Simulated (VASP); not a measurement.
A run of VASP 6.6.1 is set up as follows.

INCAR

```
ALGO = Normal
EDIFF = 1E-6
EDIFFG = -0.04
ENCUT = 600
GGA = PE
IBRION = 2
ISIF = 3
ISMEAR = 0
LASPH = T
LCHARG = F
LREAL = F
LWAVE = F
NELM = 80
NSW = 90
PREC = Accurate
SIGMA = 0.1
```

KPOINTS

```
k-points
0
Gamma
  4 4 4
```

POSCAR

```
Mg2Se
1.0
    4.5488935119      0.0000000000      0.0000000000
    0.0000000000      4.5488935119      0.0000000000
    0.0000000000      0.0000000000      6.5486559638
Mg Se
4 2
Direct
    0.0000000000      0.5000000000      0.2030000000
    0.0000000000      0.5000000000      0.7030000000
    0.5000000000      0.0000000000      0.2970000000
    0.5000000000      0.0000000000      0.7970000000
    0.0000000000      0.0000000000      0.0000000000
    0.5000000000      0.5000000000      0.5000000000
```

Potentials or basis: VASP PAW PBE potentials, release 64 (Mg, Se).

Run with:

```bash
$ cat potpaw_PBE.64/Mg/POTCAR potpaw_PBE.64/Se/POTCAR > POTCAR
$ mpirun -np 1 vasp_std > vasp.out
```

Q: What does it give for the relaxed cell?

A: a = 4.332 Å, b = 4.332 Å, c = 7.990 Å, α = 90.00°, β = 90.00°, γ = 90.00°.

Q: Estimate the relaxed volume.

A: 24.99 Å³/atom.

Stress tensor (GPa, compression positive):
```
 0.12  0.00  0.00
 0.00  0.12  0.00
 0.00  0.00 -0.02
```

Caveat: a cell axis changed by over 15 % at a fixed basis, so the end point is rough.

Timing: the PBE cell relaxation behind this (6 atoms in its input) took 4.5 min (wall time) on one MPI rank of Intel Xeon Platinum 8488C (Sapphire Rapids). The host was shared with other jobs.
